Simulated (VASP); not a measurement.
# TiB (Fm-3m) in VASP: notebook

The runs below take TiB through single point, with PBE.

All numbers are computed with VASP 6.6.1; they aren't measurements. Logs are shortened: lines on timing, memory, paths and dates and some standing lists are left out, and cuts for length are marked.

## Step 1: The cell of the first run

The structure is cubic, space group Fm-3m (No. 225). The conventional cell has a = 4.532 Å, b = 4.532 Å, c = 4.532 Å, α = 90.00°, β = 90.00°, γ = 90.00°. Within 3.0 Å of Ti (site symmetry m-3m) lie 6 B at 2.27 Å. Within 3.0 Å of B (site symmetry m-3m) lie 6 Ti at 2.27 Å.

## Step 2: Single point, PBE

INCAR

```
SYSTEM = TiB
PREC = Accurate ; ENCUT = 500
EDIFF = 1E-6 ; ISMEAR = -1
SIGMA = 0.1 ; LREAL = .FALSE.
LASPH = .TRUE. ; NELM = 120
ALGO = Normal ; ISIF = 2
LWAVE = .FALSE. ; LCHARG = .FALSE.
GGA = PE ; NBANDS = 14
GGA_COMPAT = .FALSE.
```

KPOINTS

```
regular mesh
0
G
  9 9 9
  0 0 0
```

POSCAR

```
TiB
1.0
    0.0000000000      2.2658315904      2.2658315904
    2.2658315904      0.0000000000      2.2658315904
    2.2658315904      2.2658315904      0.0000000000
Ti B
1 1
Direct
    0.0000000000      0.0000000000      0.0000000000
    0.5000000000      0.5000000000      0.5000000000
```

Potentials or basis: VASP PAW PBE potentials, release 64 (Ti_sv, B).

Started as:

```console
cat potpaw_PBE.64/Ti_sv/POTCAR potpaw_PBE.64/B/POTCAR > POTCAR
mpirun -np 1 vasp_std > vasp.out
```

OUTCAR:

```text
SYSTEM = TiB
   PREC = Accurate
   ENCUT = 500
   EDIFF = 1E-6
   ISMEAR = -1
   LREAL = .FALSE.
   LASPH = .TRUE.
   NELM = 120
   ISIF = 2
   GGA = PE

 ion  position               nearest neighbor table
   1  0.000  0.000  0.000-   2 2.27   2 2.27   2 2.27   2 2.27   2 2.27   2 2.27
   2  0.500  0.500  0.500-   1 2.27   1 2.27   1 2.27   1 2.27   1 2.27   1 2.27

  LATTYP: Found a face centered cubic cell.
 ALAT       =     4.5316631808

  Lattice vectors:

 A1 = (   0.0000000000,   2.2658315904,   2.2658315904)
 A2 = (   2.2658315904,   0.0000000000,   2.2658315904)
 A3 = (   2.2658315904,   2.2658315904,   0.0000000000)

Analysis of symmetry for initial positions (statically):
=====================================================================
 Subroutine PRICEL returns:
 Original cell was already a primitive cell.

 Routine SETGRP: Setting up the symmetry group for a
 face centered cubic supercell.

 Subroutine GETGRP returns: Found 48 space group operations
 (whereof 48 operations were pure point group operations)
 out of a pool of 48 trial point group operations.

The static configuration has the point symmetry O_h .

Analysis of symmetry for dynamics (positions and initial velocities):
=====================================================================
 Subroutine PRICEL returns:
 Original cell was already a primitive cell.

 Routine SETGRP: Setting up the symmetry group for a
 face centered cubic supercell.

 Subroutine GETGRP returns: Found 48 space group operations
 (whereof 48 operations were pure point group operations)
 out of a pool of 48 trial point group operations.

The dynamic configuration has the point symmetry O_h .

 Subroutine INISYM returns: Found 48 space group operations
 (whereof 48 operations are pure point group operations),
 and found     1 'primitive' translations

----------------------------------------------------------------------------------------

                                     Primitive cell

  volume of cell :      23.2655

  direct lattice vectors                    reciprocal lattice vectors
     0.000000000  2.265831590  2.265831590    -0.220669533  0.220669533  0.220669533
     2.265831590  0.000000000  2.265831590     0.220669533 -0.220669533  0.220669533
     2.265831590  2.265831590  0.000000000     0.220669533  0.220669533 -0.220669533

  length of vectors
     3.204369765  3.204369765  3.204369765     0.382210844  0.382210844  0.382210844

  position of ions in fractional coordinates (direct lattice)
     0.000000000  0.000000000  0.000000000
     0.500000000  0.500000000  0.500000000

  ion indices of the primitive-cell ions
   primitive index   ion index
                 1           1
                 2           2

----------------------------------------------------------------------------------------

 KPOINTS: regular mesh

Automatic generation of k-mesh.
 Grid dimensions read from file:
 generate k-points for:    9    9    9

 Generating k-lattice:

  Cartesian coordinates                     Fractional coordinates (reciprocal lattice)
    -0.024518837  0.024518837  0.024518837     0.111111111  0.000000000  0.000000000
     0.024518837 -0.024518837  0.024518837     0.000000000  0.111111111  0.000000000
     0.024518837  0.024518837 -0.024518837     0.000000000  0.000000000  0.111111111

  Length of vectors
     0.042467872  0.042467872  0.042467872

  Shift w.r.t. Gamma in fractional coordinates (k-lattice)
     0.000000000  0.000000000  0.000000000

 Subroutine IBZKPT returns following result:
 ===========================================

 Found     35 irreducible k-points:

 Following reciprocal coordinates:
            Coordinates               Weight
  0.000000  0.000000  0.000000      1.000000
  0.111111  0.000000  0.000000      8.000000
  0.222222  0.000000  0.000000      8.000000
  0.333333  0.000000  0.000000      8.000000
  0.444444  0.000000  0.000000      8.000000
  0.111111  0.111111  0.000000      6.000000
[... 16 lines left out ...]
 -0.333333  0.333333  0.000000     12.000000
  0.444444  0.444444  0.000000      6.000000
 [... further k-points ...]
   k-points           NKPTS =     35   k-points in BZ     NKDIM =     35   number of bands    NBANDS=     14
   number of dos      NEDOS =    301   number of ions     NIONS =      2
   total plane-waves  NPLWV =  13824
   dimension x,y,z NGX =    24 NGY =   24 NGZ =   24
   dimension x,y,z NGXF=    48 NGYF=   48 NGZF=   48
   ions per type =               1   1
   NGX,Y,Z   is equivalent  to a cutoff of  12.45, 12.45, 12.45 a.u.
   NGXF,Y,Z  is equivalent  to a cutoff of  24.90, 24.90, 24.90 a.u.
 SYSTEM =  TiB
   PREC   = accura    normal or accurate (medium, high low for compatibility)
   ISTART =      0    job   : 0-new  1-cont  2-samecut
   ICHARG =      2    charge: 1-file 2-atom 10-const
   ISPIN  =      1    spin polarized calculation?
   LNONCOLLINEAR =      F non collinear calculations
   LSORBIT =      F    spin-orbit coupling
   LASPH  =      T    aspherical Exc in radial PAW
   ENCUT  =  500.0 eV  36.75 Ry    6.06 a.u.   5.84  5.84  5.84*2*pi/ulx,y,z
   NELM   =    120;   NELMIN=  2; NELMDL= -5     # of ELM steps
   EDIFF  = 0.1E-05   stopping-criterion for ELM
   LREAL  =      F    real-space projection
   EDIFFG = 0.1E-04   stopping-criterion for IOM
   NSW    =      0    number of steps for IOM
   IBRION =     -1    ionic relax: 0-MD 1-quasi-New 2-CG
   NFREE  =      0    steps in history (QN), initial steepest desc. (CG)
   ISIF   =      2    stress and relaxation
   ISYM   =      2    0-nonsym 1-usesym 2-fastsym
   POTIM  = 0.5000    time-step for ionic-motion
   TEBEG  =    0.0;   TEEND  =   0.0 temperature during run
   PSTRESS=    0.0 pullay stress
   NELECT =      15.0000    total number of electrons
   NUPDOWN=      -1.0000    fix difference up-down
   EMIN   =  10.00;   EMAX   =-10.00  energy-range for DOS
   EFERMI =   0.00;   METHOD = LEGACY
   ISMEAR =    -1;   SIGMA  =   0.10  broadening in eV -4-tet -1-fermi 0-gaus
   EFERMI_NEDOS =   21; number of points for ismear=-14 and -15
   IALGO  =     38    algorithm
   IMIX   =      4    mixing-type and parameters
     AMIX     =   0.40;   BMIX     =  1.00
     AMIX_MAG =   1.60;   BMIX_MAG =  1.00
  volume/ion in A,a.u.               =      11.63        78.50
  Fermi-wavevector in a.u.,A,eV,Ry     =   1.414276  2.672595 27.214070  2.000178
  Thomas-Fermi vector in A             =   2.535835
   LORBIT       =      0    0 simple, 1 ext, 2 COOP (PROOUT), +10 PAW based schemes
   GGA     = PE    functional components
   LHFCALC =     F    Hartree Fock is set to
   AEXX    =    0.0000 exact exchange contribution
   IVDW    =     0    specifies the selected vdW correction
   LEPSILON=     F    determine dielectric tensor
   LRPA    =     F    only Hartree local field effects (RPA)
 non-spin polarized calculation
  energy-cutoff  :      500.00
  volume of cell :       23.27
 maximum number of plane-waves:       609
   NGX = 11   NGY = 11   NGZ = 11

 number of electron      15.0000003 magnetization

 Free energy of the ion-electron system (eV)
  ---------------------------------------------------
  ext. energy  EPLUGINS =         0.00000000
  ---------------------------------------------------
  free energy    TOTEN  =       -15.20039249 eV

  energy without entropy =      -15.16277569  energy(sigma->0) =      -15.18158409

 E-fermi :   7.1831     XC(G=0): -11.9259

 val. band max:        7.1550203909   @ k =   0.3333   0.1111   0.0000
 cond. band min:       7.2179991931   @ k =   0.4444   0.2222   0.0000
 fundamental gap:      0.0629788022
 Fermi energy:         7.1830610632

 k-point     1 :       0.0000    0.0000    0.0000
  band No.  band energies     occupation
      1     -48.6383      2.00000
      2     -24.7553      2.00000
      3     -24.7553      2.00000
      4     -24.7553      2.00000
      5      -1.8000      2.00000
      6       8.6152      0.00000
      7       8.6152      0.00000
      8       8.6152      0.00000
      9       9.4497      0.00000
     10       9.4497      0.00000
     11      11.6388      0.00000
     12      11.6388      0.00000
     13      11.6388      0.00000
     14      20.8867      0.00000

 k-point     2 :       0.1111    0.0000    0.0000
  band No.  band energies     occupation
      1     -48.6335      2.00000
      2     -24.7918      2.00000
      3     -24.7592      2.00000
      4     -24.7592      2.00000
      5      -1.5279      2.00000
      6       8.0632      0.00030
      7       8.4155      0.00001
      8       8.4155      0.00001
      9       9.0571      0.00000
     10       9.0571      0.00000
     11      11.6412      0.00000
     12      12.5973      0.00000
     13      12.5973      0.00000
     14      20.8125      0.00000

 k-point     3 :       0.2222    0.0000    0.0000
  band No.  band energies     occupation
      1     -48.6216      2.00000
      2     -24.8834      2.00000
      3     -24.7692      2.00000
      4     -24.7692      2.00000
      5      -0.7494      2.00000
      6       6.7564      1.97232
      7       7.4327      0.15217
      8       7.4327      0.15217
      9       9.4337      0.00000
     10       9.4337      0.00000
     11      11.6461      0.00000
     12      14.1919      0.00000
     13      14.1919      0.00000
     14      19.7517      0.00000
[... 324 lines left out ...]
 k-point    23 :      -0.3333    0.3333    0.0000
  band No.  band energies     occupation
      1     -48.5877      2.00000
      2     -24.9584      2.00000
      3     -24.9536      2.00000
      4     -24.8217      2.00000
      5       2.1188      2.00000
      6       4.6159      2.00000
      7       5.4705      2.00000
      8       6.8327      1.94159
      9      10.3439      0.00000
     10      10.5143      0.00000
     11      11.9226      0.00000
     12      13.2347      0.00000
     13      14.6077      0.00000
     14      19.4042      0.00000

 k-point    24 :       0.4444    0.4444    0.0000
  band No.  band energies     occupation
      1     -48.5859      2.00000
      2     -25.0266      2.00000
      3     -24.8611      2.00000
      4     -24.8611      2.00000
      5       1.2933      2.00000
      6       5.1741      2.00000
      7       6.6117      1.99342
      8       9.1671      0.00000
      9       9.1671      0.00000
     10      10.2874      0.00000
     11      11.2594      0.00000
     12      11.2594      0.00000
     13      14.0701      0.00000
     14      18.9828      0.00000

 [... further k-points ...]
[... 5 lines left out ...]
  --------------------------------------------------------------------------------------
  -------------------------------------------------------------------------------------
  Total       -0.0017733     -0.0017733     -0.0017733      0.0000000      0.0000000     -0.0000000
  in kB       -0.1221182     -0.1221182     -0.1221182      0.0000000      0.0000000     -0.0000000
  external PRESSURE =      -0.1221182 kB  Pullay stress =       0.0000000 kB

 VOLUME and BASIS-vectors are now :
 -----------------------------------------------------------------------------
  energy-cutoff  :      500.00
  volume of cell :       23.27
      direct lattice vectors                 reciprocal lattice vectors
     0.000000000  2.265831590  2.265831590    -0.220669533  0.220669533  0.220669533
     2.265831590  0.000000000  2.265831590     0.220669533 -0.220669533  0.220669533
     2.265831590  2.265831590  0.000000000     0.220669533  0.220669533 -0.220669533

 POSITION                                       TOTAL-FORCE (eV/Angst)
 -----------------------------------------------------------------------------------
      0.00000      0.00000      0.00000        -0.000000      0.000000     -0.000000
      2.26583      2.26583      2.26583         0.000000     -0.000000      0.000000
 -----------------------------------------------------------------------------------
    total drift:                                0.000000     -0.000000     -0.000000

  FREE ENERGIE OF THE ION-ELECTRON SYSTEM (eV)
  ---------------------------------------------------
  free  energy   TOTEN  =       -15.2003924917 eV

  energy  without entropy=      -15.1627756865  energy(sigma->0) =      -15.18158409
```

It took 9 s on 1 thread of Intel Xeon Platinum 8488C (Sapphire Rapids), shared host; peak memory 0.14 GiB.

What came out:

```yaml
Free_energy: -15.2004 eV
Pressure: 0.0 GPa
```

## Step 3: Single point, PBE

This run uses another cell than the first one, of 11.52 Å³/atom, 0.990 times its volume.

INCAR

```
SYSTEM = TiB
  ALGO = Normal
  EDIFF = 1E-6
  ENCUT = 500
  GGA = PE
  GGA_COMPAT = .False.
  ISIF = 2
  ISMEAR = -1
  LASPH = .True.
  LCHARG = .False.
  LREAL = .False.
  LWAVE = .False.
  NBANDS = 14
  NELM = 120
  PREC = Accurate
  SIGMA = 0.1
```

KPOINTS

```
k-points
0
Gamma
  9 9 9
  0 0 0
```

POSCAR

```
TiB
1.0
    0.0000000000      2.2582535018      2.2582535018
    2.2582535018      0.0000000000      2.2582535018
    2.2582535018      2.2582535018      0.0000000000
Ti B
1 1
Direct
    0.0000000000      0.0000000000      0.0000000000
    0.5000000000      0.5000000000      0.5000000000
```

Potentials or basis: VASP PAW PBE potentials, release 64 (Ti_sv, B).

Started as:

```console
cat potpaw_PBE.64/Ti_sv/POTCAR potpaw_PBE.64/B/POTCAR > POTCAR
mpirun -np 1 vasp_std > vasp.out
```

Wall time 8.7 s (1 thread of Intel Xeon Platinum 8488C (Sapphire Rapids), shared host); peak memory 0.14 GiB.

The run converged. Its results:

| Item | Value |
| --- | --- |
| Free energy | -15.1990 eV |
| Pressure | 1.8 GPa |

Levels at points of the mesh, in eV from the Fermi level:
```
           k point  band 4  band 5  band 6  band 7  band 8  band 9  band 10  band 11  band 12  band 13
(0.00, 0.00, 0.00)  -31.90   -9.01    1.44    1.44    1.44    2.29     2.29     4.49     4.49     4.49
```

## Step 4: Single point, PBE

INCAR

```
PREC = Accurate
ENCUT = 500
EDIFF = 1E-6
ISMEAR = -1
SIGMA = 0.1
LREAL = False
LASPH = True
NELM = 120
ALGO = Normal
ISIF = 2
LWAVE = False
LCHARG = True
GGA = PE
LELF = True
LVHAR = True
NBANDS = 14
GGA_COMPAT = False
```

KPOINTS

```
Automatic mesh
0
Gamma
  9 9 9
```

POSCAR

```
TiB
1.0
    0.0000000000      2.2658315904      2.2658315904
    2.2658315904      0.0000000000      2.2658315904
    2.2658315904      2.2658315904      0.0000000000
Ti B
1 1
Direct
    0.0000000000      0.0000000000      0.0000000000
    0.5000000000      0.5000000000      0.5000000000
```

Started as:

```console
cat potpaw_PBE.64/Ti_sv/POTCAR potpaw_PBE.64/B/POTCAR > POTCAR
mpirun -np 1 vasp_std > vasp.out
```

It took 9.6 s on 1 thread of Intel Xeon Platinum 8488C (Sapphire Rapids), shared host; peak memory 0.14 GiB.

The run converged. Its results:

```
Free energy : -15.2004 eV
Pressure    : 0.0 GPa
```

Levels at points of the mesh, in eV from the Fermi level:
| k point | band 5 | band 6 | band 7 | band 8 | band 9 | band 10 | band 11 | band 12 |
| --- | --- | --- | --- | --- | --- | --- | --- | --- |
| (0.00, 0.00, 0.00) | -8.98 | 1.43 | 1.43 | 1.43 | 2.27 | 2.27 | 4.46 | 4.46 |

## Step 5: Single point, PBE

This run uses another cell than the first one, of 11.75 Å³/atom, 1.010 times its volume.

INCAR

```
PREC = Accurate
ENCUT = 500
EDIFF = 1E-6
ISMEAR = -1
SIGMA = 0.1
LREAL = F
LASPH = T
NELM = 120
ALGO = Normal
ISIF = 2
LWAVE = F
LCHARG = F
GGA = PE
NBANDS = 14
GGA_COMPAT = F
```

KPOINTS

```
regular mesh
0
Gamma
  9 9 9
```

POSCAR

```
TiB
1.0
    0.0000000000      2.2733593254      2.2733593254
    2.2733593254      0.0000000000      2.2733593254
    2.2733593254      2.2733593254      0.0000000000
Ti B
1 1
Direct
    0.0000000000      0.0000000000      0.0000000000
    0.5000000000      0.5000000000      0.5000000000
```

Started as:

```console
cat potpaw_PBE.64/Ti_sv/POTCAR potpaw_PBE.64/B/POTCAR > POTCAR
mpirun -np 1 vasp_std > vasp.out
```

Run time: 10 s. Hardware: 1 thread of Intel Xeon Platinum 8488C (Sapphire Rapids), shared host; peak memory 0.14 GiB.

Results (log left out):

```yaml
Free_energy: -15.1993 eV
Pressure: -1.7 GPa
```

Levels at points of the mesh, in eV from the Fermi level:
| k point | band 4 | band 5 | band 6 | band 7 | band 8 | band 9 | band 10 | band 11 | band 12 | band 13 |
| --- | --- | --- | --- | --- | --- | --- | --- | --- | --- | --- |
| (0.00, 0.00, 0.00) | -31.98 | -8.95 | 1.42 | 1.42 | 1.42 | 2.24 | 2.24 | 4.42 | 4.42 | 4.42 |

## Step 6: Summary

| cell | gap on the mesh (eV) | pressure (GPa) |
| --- | --- | --- |
| a = 3.204 Å, angles 60.0°, 2 atoms | none | 0.0 |
| a = 3.194 Å, angles 60.0°, 2 atoms | none | 1.8 |
| a = 3.215 Å, angles 60.0°, 2 atoms | none | -1.7 |

Alike in all rows: task single point; level PBE; potentials or basis VASP PAW PBE potentials, release 64 (Ti_sv, B); no spin polarisation; k mesh 9 × 9 × 9; cutoff (eV) 500; smearing fermi-dirac 0.1 eV.

Absolute energies hang on the potentials; compare differences alone.
